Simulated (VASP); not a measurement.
Write the native input for VASP 6.6.1 that does the following.

```
Task                   : single point
Functional             : r2SCAN
Dispersion             : D3(BJ)
Potentials or basis    : VASP PAW PBE potentials, release 64 (Be, Li_sv)
Cutoff                 : 520 eV
k mesh                 : 5 × 6 × 4
Occupations            : gaussian, width 0.05 eV
Spin                   : no spin polarisation
Dipole correction      : no
Further INCAR settings : LREAL = Auto; ALGO = Normal; EDIFF = 1e-07; NBANDS = 32
```

System: LiBe16 (a cell with a defect).

```
Be Li
1.0
    -2.29000   -3.96640    0.00000
     3.43500   -1.98320    0.00000
     0.00000    0.00000    7.17686
Be Li
16 1
Direct
  0.75539 0.43391 0.99648
  0.50677 0.29803 0.24287
  0.75582 0.43392 0.48919
  0.47720 0.49133 0.74258
  0.51335 0.93820 0.99615
  0.26051 0.80628 0.24274
  0.51340 0.93863 0.48958
  0.28315 0.88729 0.74290
  0.24296 0.48554 0.99762
  0.01086 0.29883 0.24288
  0.24339 0.48544 0.48777
  0.07503 0.28884 0.74264
  0.00924 0.98147 0.99664
  0.76723 0.79120 0.24269
  0.00934 0.98128 0.48892
  0.69227 0.10813 0.74295
  0.87706 0.69903 0.74275
```

These files were run (other wordings do the same):

POSCAR

```
LiBe16
1.0
   -2.2900000000     -3.9663960000      0.0000000000
    3.4350000000     -1.9831980000      0.0000000000
    0.0000000000      0.0000000000      7.1768600000
Be Li
16 1
Direct
    0.7553865303      0.4339092152     -0.0035188091
    0.5067681773      0.2980250730      0.2428691656
    0.7558194374      0.4339232930      0.4891853819
    0.4771979295      0.4913281685      0.7425846401
    0.5133462673     -0.0617959383     -0.0038494551
    0.2605118479      0.8062830078      0.2427388858
    0.5134026177     -0.0613726362      0.4895765000
    0.2831536330      0.8872899038      0.7428973116
    0.2429593131      0.4855446367     -0.0023791742
    0.0108627114      0.2988275427      0.2428833780
    0.2433945814      0.4854380178      0.4877732044
    0.0750275686      0.2888425421      0.7426433008
    0.0092434702     -0.0185343386     -0.0033553671
    0.7672308276      0.7911987177      0.2426883066
    0.0093372533     -0.0187163581      0.4889209208
    0.6922728921      1.1081306908      0.7429540217
   -0.1229428275      0.6990285080      0.7427471067
```

INCAR.step1

```
PREC = Accurate
ENCUT = 520
ISMEAR = 0
SIGMA = 0.05
LREAL = Auto
LASPH = T
NELM = 80
NBANDS = 32
GGA = PE
ALGO = Normal
EDIFF = 1E-4
LWAVE = T
LCHARG = F
```

INCAR.step2

```
PREC = Accurate
ENCUT = 520
EDIFF = 1E-7
ISMEAR = 0
SIGMA = 0.05
LREAL = Auto
LASPH = T
NELM = 80
ALGO = Normal
ISIF = 2
LWAVE = F
LCHARG = T
METAGGA = R2SCAN
LMIXTAU = T
IVDW = 12
LELF = T
LVHAR = T
NBANDS = 32
VDW_S6 = 1.0
VDW_S8 = 0.78981345
VDW_A1 = 0.49484001
VDW_A2 = 5.73083694
ISTART = 1
```

KPOINTS

```
Automatic mesh
0
Gamma
  5 6 4
```

Potentials or basis: VASP PAW PBE potentials, release 64 (Be, Li_sv).

Run with:

```console
$ cat potpaw_PBE.64/Be/POTCAR potpaw_PBE.64/Li_sv/POTCAR > POTCAR
$ cp INCAR.step1 INCAR
$ mpirun -np 1 vasp_std > vasp.out
$ cp INCAR.step2 INCAR
$ mpirun -np 1 vasp_std > vasp.out
```

Results of the run:

| Quantity | Value |
| --- | --- |
| Largest force | 0.057 eV/Å |
| Band gap on the k mesh | zero (an odd number of electrons rules out a gap without spin polarisation) |
| Dispersion energy per atom | -0.174 eV |

Caveat: the PAW data sets were made with another functional, which shifts forces and pressure a little.

Wall time 12 min on 1 thread of Intel(R) Xeon(R) 6975P-C (Granite Rapids), on a shared host, peak memory 0.33 GiB.
